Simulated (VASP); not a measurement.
# Au4C in VASP: single point with r2SCAN

Aim: the single point of Au4C with r2SCAN.

All numbers are computed with VASP 6.6.1; they aren't measurements. Logs are shortened: lines on timing, memory, paths and dates and some standing lists are left out, and cuts for length are marked.

## (1) The cell of the first run

The cell holds a slab with vacuum, 5 atoms: a = 2.916 Å, b = 2.916 Å, c = 26.143 Å, α = 90.00°, β = 90.00°, γ = 120.00°.

## (2) Single point, r2SCAN

Contents of POSCAR:

```
Au4C
1.0
    2.9162060726      0.0000000000      0.0000000000
   -1.4581030363      2.5255085416      0.0000000000
    0.0000000000      0.0000000000     26.1432168628
Au C
4 1
Direct
    0.6666666667      0.3333333333      0.3251321383
    0.3333333333      0.6666666667      0.4162101529
   -0.0012291185      0.0012291185      0.5087932975
    0.6662908621      0.3337091379      0.6002692886
    0.3333746393     -0.3333746393      0.6480338749
```

Contents of INCAR.step1:

```
  PREC = Accurate
  ENCUT = 520
  ISMEAR = 0
  SIGMA = 0.1
  LREAL = F
  LASPH = T
  NELM = 100
  LDIPOL = T
  IDIPOL = 3
  DIPOL = 0.5 0.5 0.500
  NBANDS = 32
  GGA = PE
  ALGO = Normal
  EDIFF = 1E-4
  LWAVE = T
  LCHARG = F
```

Contents of INCAR.step2:

```
  PREC = Accurate
  ENCUT = 520
  EDIFF = 1E-6
  ISMEAR = 0
  SIGMA = 0.1
  LREAL = F
  LASPH = T
  NELM = 100
  ALGO = Normal
  ISIF = 2
  LWAVE = F
  LCHARG = T
  LDIPOL = T
  IDIPOL = 3
  DIPOL = 0.5 0.5 0.500
  METAGGA = R2SCAN
  LMIXTAU = T
  LELF = T
  LVHAR = T
  LVACPOTAV = T
  NBANDS = 32
  ISTART = 1
```

Contents of KPOINTS:

```
Automatic mesh
0
Gamma
  12 12 1
```

Potentials or basis: VASP PAW PBE potentials, release 64 (Au, C).

The run is started by

```
$ cat potpaw_PBE.64/Au/POTCAR potpaw_PBE.64/C/POTCAR > POTCAR
$ cp INCAR.step1 INCAR
$ mpirun -np 1 vasp_std > vasp.out
$ cp INCAR.step2 INCAR
$ mpirun -np 1 vasp_std > vasp.out
```

OUTCAR:

```text
PREC = Accurate
   ENCUT = 520
   EDIFF = 1E-6
   ISMEAR = 0
   LREAL = F
   LASPH = T
   NELM = 100
   ISIF = 2
   METAGGA = R2SCAN
   ISTART = 1

 ion  position               nearest neighbor table
   1  0.667  0.333  0.325-   2 2.92   2 2.92   2 2.92
   2  0.333  0.667  0.416-   1 2.92   1 2.92   1 2.92   3 2.95   3 2.95   3 2.95
   3  0.999  0.001  0.509-   4 2.92   4 2.93   4 2.93   2 2.95   2 2.95   2 2.95
   4  0.666  0.334  0.600-   5 2.09   5 2.10   5 2.10   3 2.92   3 2.93   3 2.93
   5  0.333  0.667  0.648-   4 2.09   4 2.10   4 2.10

  LATTYP: Found a hexagonal cell.
 ALAT       =     2.9162060726
 C/A-ratio  =     8.9648043423

  Lattice vectors:

 A1 = (   2.9162060726,   0.0000000000,   0.0000000000)
 A2 = (  -1.4581030363,   2.5255085416,   0.0000000000)
 A3 = (   0.0000000000,   0.0000000000,  26.1432168628)

Analysis of symmetry for initial positions (statically):
=====================================================================
 Subroutine PRICEL returns:
 Original cell was already a primitive cell.

 Routine SETGRP: Setting up the symmetry group for a
 hexagonal supercell.

 Subroutine GETGRP returns: Found  2 space group operations
 (whereof  2 operations were pure point group operations)
 out of a pool of 24 trial point group operations.

The static configuration has the point symmetry C_1h.

Analysis of symmetry for dynamics (positions and initial velocities):
=====================================================================
 Subroutine PRICEL returns:
 Original cell was already a primitive cell.

 Routine SETGRP: Setting up the symmetry group for a
 hexagonal supercell.

 Subroutine GETGRP returns: Found  2 space group operations
 (whereof  2 operations were pure point group operations)
 out of a pool of 24 trial point group operations.

The dynamic configuration has the point symmetry C_1h.

 Subroutine INISYM returns: Found  2 space group operations
 (whereof  2 operations are pure point group operations),
 and found     1 'primitive' translations

----------------------------------------------------------------------------------------

                                     Primitive cell

  volume of cell :     192.5423

  direct lattice vectors                    reciprocal lattice vectors
     2.916206073  0.000000000  0.000000000     0.342911295  0.197979928  0.000000000
    -1.458103036  2.525508542  0.000000000     0.000000000  0.395959857  0.000000000
     0.000000000  0.000000000 26.143216863     0.000000000  0.000000000  0.038250840

  length of vectors
     2.916206073  2.916206073 26.143216863     0.395959857  0.395959857  0.038250840

  position of ions in fractional coordinates (direct lattice)
     0.666666667  0.333333333  0.325132138
     0.333333333  0.666666667  0.416210153
     0.998770882  0.001229118  0.508793297
     0.666290862  0.333709138  0.600269289
     0.333374639  0.666625361  0.648033875

  ion indices of the primitive-cell ions
   primitive index   ion index
                 1           1
                 2           2
                 3           3
                 4           4
                 5           5

----------------------------------------------------------------------------------------

 KPOINTS: Automatic mesh

Automatic generation of k-mesh.
 Grid dimensions read from file:
 generate k-points for:   12   12    1

 Generating k-lattice:

  Cartesian coordinates                     Fractional coordinates (reciprocal lattice)
     0.028575941  0.016498327  0.000000000     0.083333333  0.000000000  0.000000000
     0.000000000  0.032996655  0.000000000     0.000000000  0.083333333  0.000000000
     0.000000000  0.000000000  0.038250840     0.000000000  0.000000000  1.000000000

  Length of vectors
     0.032996655  0.032996655  0.038250840

  Shift w.r.t. Gamma in fractional coordinates (k-lattice)
     0.000000000  0.000000000  0.000000000

 Subroutine IBZKPT returns following result:
 ===========================================

 Found     43 irreducible k-points:

 Following reciprocal coordinates:
            Coordinates               Weight
  0.000000  0.000000  0.000000      1.000000
  0.083333 -0.000000  0.000000      4.000000
 -0.083333  0.083333  0.000000      2.000000
  0.166667 -0.000000  0.000000      4.000000
 -0.166667  0.166667  0.000000      2.000000
  0.250000 -0.000000  0.000000      4.000000
[... 16 lines left out ...]
 -0.083333  0.416667  0.000000      4.000000
 -0.416667  0.333333  0.000000      4.000000
 [... further k-points ...]
   k-points           NKPTS =     43   k-points in BZ     NKDIM =     43   number of bands    NBANDS=     32
   number of dos      NEDOS =    301   number of ions     NIONS =      5
   total plane-waves  NPLWV = 112896
   dimension x,y,z NGX =    24 NGY =   24 NGZ =  196
   dimension x,y,z NGXF=    48 NGYF=   48 NGZF=  392
   ions per type =               4   1
   NGX,Y,Z   is equivalent  to a cutoff of  13.68, 13.68, 12.46 a.u.
   NGXF,Y,Z  is equivalent  to a cutoff of  27.36, 27.36, 24.93 a.u.
 SYSTEM =  unknown system
   PREC   = accura    normal or accurate (medium, high low for compatibility)
   ISTART =      1    job   : 0-new  1-cont  2-samecut
   ICHARG =      0    charge: 1-file 2-atom 10-const
   ISPIN  =      1    spin polarized calculation?
   LNONCOLLINEAR =      F non collinear calculations
   LSORBIT =      F    spin-orbit coupling
   LASPH  =      T    aspherical Exc in radial PAW
   ENCUT  =  520.0 eV  38.22 Ry    6.18 a.u.   5.42  5.42 48.61*2*pi/ulx,y,z
   NELM   =    100;   NELMIN=  2; NELMDL=  0     # of ELM steps
   EDIFF  = 0.1E-05   stopping-criterion for ELM
   LREAL  =      F    real-space projection
   EDIFFG = 0.1E-04   stopping-criterion for IOM
   NSW    =      0    number of steps for IOM
   IBRION =     -1    ionic relax: 0-MD 1-quasi-New 2-CG
   NFREE  =      0    steps in history (QN), initial steepest desc. (CG)
   ISIF   =      2    stress and relaxation
   ISYM   =      2    0-nonsym 1-usesym 2-fastsym
   POTIM  = 0.5000    time-step for ionic-motion
   TEBEG  =    0.0;   TEEND  =   0.0 temperature during run
   PSTRESS=    0.0 pullay stress
   NELECT =      48.0000    total number of electrons
   NUPDOWN=      -1.0000    fix difference up-down
   EMIN   =  10.00;   EMAX   =-10.00  energy-range for DOS
   EFERMI =   0.00;   METHOD = LEGACY
   ISMEAR =     0;   SIGMA  =   0.10  broadening in eV -4-tet -1-fermi 0-gaus
   EFERMI_NEDOS =   21; number of points for ismear=-14 and -15
   IALGO  =     38    algorithm
   IMIX   =      4    mixing-type and parameters
     AMIX     =   0.40;   BMIX     =  1.00
     AMIX_MAG =   1.60;   BMIX_MAG =  1.00
  volume/ion in A,a.u.               =      38.51       259.87
  Fermi-wavevector in a.u.,A,eV,Ry     =   1.030338  1.947057 14.443907  1.061597
  Thomas-Fermi vector in A             =   2.164431
   LORBIT       =      0    0 simple, 1 ext, 2 COOP (PROOUT), +10 PAW based schemes
   METAGGA = R2SCAN    functional components
   LHFCALC =     F    Hartree Fock is set to
   AEXX    =    0.0000 exact exchange contribution
   IVDW    =     0    specifies the selected vdW correction
   LEPSILON=     F    determine dielectric tensor
   LRPA    =     F    only Hartree local field effects (RPA)
 non-spin polarized calculation
 Gauss-broadening in eV      SIGMA  =   0.10
  energy-cutoff  :      520.00
  volume of cell :      192.54
 maximum number of plane-waves:      5305
 NGX is ok and might be reduce to    24

 dipolmoment           0.000000      0.000000     -0.147217 electrons x Angstroem

 number of electron      47.9999997 magnetization

 dipolmoment           0.000000      0.000000      0.066473 electrons x Angstroem

 Free energy of the ion-electron system (eV)
  ---------------------------------------------------
  ext. energy  EPLUGINS =         0.00000000
  ---------------------------------------------------
  free energy    TOTEN  =      -206.94756287 eV

  energy without entropy =     -206.92819718  energy(sigma->0) =     -206.93788002

 E-fermi :  -0.1440     XC(G=0):  -5.8917

 val. band max:       -0.1449832840   @ k =   0.3333   0.0000   0.0000
 cond. band min:      -0.1201661177   @ k =  -0.1667   0.3333   0.0000
 fundamental gap:      0.0248171664
 Fermi energy:        -0.1439507720

 k-point     1 :       0.0000    0.0000    0.0000
  band No.  band energies     occupation
      1     -14.1617      2.00000
      2      -9.3485      2.00000
      3      -8.1189      2.00000
      4      -7.9554      2.00000
      5      -7.3367      2.00000
      6      -7.1598      2.00000
[... 24 lines left out ...]
     31       6.4111      0.00000
     32       7.0665      0.00000

 k-point     2 :       0.0833   -0.0000    0.0000
  band No.  band energies     occupation
      1     -14.0287      2.00000
      2      -9.1530      2.00000
      3      -7.9490      2.00000
      4      -7.8747      2.00000
      5      -7.2511      2.00000
      6      -7.1441      2.00000
[... 24 lines left out ...]
     31       6.5849      0.00000
     32       7.2283      0.00000

 k-point     3 :      -0.0833    0.0833    0.0000
  band No.  band energies     occupation
      1     -14.0286      2.00000
      2      -9.1531      2.00000
      3      -7.9494      2.00000
      4      -7.8749      2.00000
      5      -7.2517      2.00000
      6      -7.1441      2.00000
[... 24 lines left out ...]
     31       6.5849      0.00000
     32       7.2283      0.00000

 k-point     4 :       0.1667   -0.0000    0.0000
  band No.  band energies     occupation
      1     -13.6688      2.00000
      2      -8.6533      2.00000
      3      -7.8552      2.00000
      4      -7.5171      2.00000
      5      -7.1849      2.00000
      6      -6.7411      2.00000
[... 654 lines left out ...]
     31       7.1329      0.00000
     32       8.2942      0.00000

 k-point    23 :      -0.0833    0.4167    0.0000
  band No.  band energies     occupation
      1     -12.5857      2.00000
      2      -8.3892      2.00000
      3      -7.2487      2.00000
      4      -6.8924      2.00000
      5      -6.6599      2.00000
      6      -6.4843      2.00000
[... 24 lines left out ...]
     31       7.1333      0.00000
     32       8.2944      0.00000

 k-point    24 :      -0.4167    0.3333    0.0000
  band No.  band energies     occupation
      1     -12.5853      2.00000
      2      -8.3904      2.00000
      3      -7.2496      2.00000
      4      -6.8918      2.00000
      5      -6.6575      2.00000
      6      -6.4827      2.00000
[... 24 lines left out ...]
     31       7.1330      0.00000
     32       8.2903      0.00000

 [... further k-points ...]

------------------------ aborting loop because EDIFF is reached ----------------------------------------

  FORCE on cell =-STRESS in cart. coord.  units (eV):
  Direction    XX          YY          ZZ          XY          YZ          ZX
  --------------------------------------------------------------------------------------
  -------------------------------------------------------------------------------------
  Total        2.5720814      2.5555915      0.7032430     -0.0142807      0.0098967     -0.0171416
  in kB       21.4027324     21.2655167      5.8518064     -0.1188323      0.0823521     -0.1426384
  external PRESSURE =      16.1733518 kB  Pullay stress =       0.0000000 kB

 VOLUME and BASIS-vectors are now :
 -----------------------------------------------------------------------------
  energy-cutoff  :      520.00
  volume of cell :      192.54
      direct lattice vectors                 reciprocal lattice vectors
     2.916206073  0.000000000  0.000000000     0.342911295  0.197979928  0.000000000
    -1.458103036  2.525508542  0.000000000     0.000000000  0.395959857  0.000000000
     0.000000000  0.000000000 26.143216863     0.000000000  0.000000000  0.038250840

 POSITION                                       TOTAL-FORCE (eV/Angst)
 -----------------------------------------------------------------------------------
      1.45810      0.84184      8.50000         0.000481     -0.000278     -0.222322
     -0.00000      1.68367     10.88107        -0.002249      0.001298      0.199286
      2.91083      0.00310     13.30149         0.004444     -0.002566     -0.010052
      1.45646      0.84279     15.69297         0.008489     -0.004901     -0.027255
      0.00018      1.68357     16.94169        -0.011166      0.006447      0.060343
 -----------------------------------------------------------------------------------
    total drift:                               -0.000063      0.000036     -0.002922

  FREE ENERGIE OF THE ION-ELECTRON SYSTEM (eV)
  ---------------------------------------------------
  free  energy   TOTEN  =      -206.9475628689 eV

  energy  without entropy=     -206.9281971753  energy(sigma->0) =     -206.93788002

 vacuum level on the upper side and lower side of the slab         6.783         5.147
```

It took 28 min on 1 thread of Intel Xeon Platinum 8488C (Sapphire Rapids), shared host; peak memory 0.5 GiB.

Results:

| Item | Value |
| --- | --- |
| Free energy | -206.9476 eV |
| Largest force | 0.222 eV/Å |
| Band gap on the k mesh | zero (bands 24 and 25 overlap by 2.44 eV) |

Forces on the atoms (eV/Å):
```
Au   0.000  0.000 -0.222
Au  -0.002  0.001  0.199
Au   0.004 -0.003 -0.010
Au   0.008 -0.005 -0.027
C   -0.011  0.006  0.060
```

Caveat: the PAW data sets were made with another functional, which shifts forces and pressure a little; spin-orbit coupling is left out, which moves the levels of the heavy elements.

The gap in the log of VASP goes by the Fermi energy; the results here count the filled bands.